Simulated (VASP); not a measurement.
The system is GaCo.

```
Ga Co
1.0
     3.24869    0.00000    0.00000
    -1.62435    2.81345    0.00000
     0.00000    0.00000    2.89293
Ga Co
1 1
Direct
  0.33333 0.66667 0.50000
  0.00000 0.00000 0.00000
```

```yaml
Program: VASP 6.6.1
Task: relaxation of cell and atoms
Functional: PBE
Potentials_or_basis: VASP PAW PBE potentials, release 64 (Ga_d, Co_sv)
Cutoff: 690 eV
k_mesh: 15 × 15 × 14
Occupations: gaussian, width 0.1 eV
Spin: no spin polarisation
```

At the start: pressure 6.5 GPa; volume 13.22 Å³/atom.

**Question.** How do energy, volume and symmetry change on relaxing?

**Answer.** Over 7 steps the energy falls by 11.8 meV/atom and the volume is 13.67 Å³/atom (+3.4 %); space group P-6m2 (No. 187, to 0.1 Å) before and after.

The path:
```csv
step,energy change (eV),largest force (eV/Å),pressure (GPa),volume (Å³)
1,0.0000,0.0000,6.46,26.44
2,-0.0063,0.0000,-4.89,28.53
3,-0.0222,0.0000,-0.10,27.54
4,-0.0222,0.0000,0.03,27.52
5,-0.0225,0.0000,0.03,27.50
6,-0.0231,0.0000,0.09,27.45
7,-0.0236,0.0000,0.11,27.34
```

Final structure:
```
CELL_PARAMETERS angstrom
3.24627 0.00000 0.00000
-1.62314 2.81136 0.00000
0.00000 0.00000 2.99533
ATOMIC_POSITIONS crystal
Ga 0.33333 0.66667 0.50000
Co 0.00000 0.00000 0.00000
```

Caveat: the run has no spin polarisation.

Run time: the PBE cell relaxation behind this (2 atoms in its input) took 11 min of wall time on one MPI rank of Intel Xeon Platinum 8488C (Sapphire Rapids). The command was `mpirun -np 1 vasp_std > vasp.out`. The host was shared with other jobs, which can slow a run.
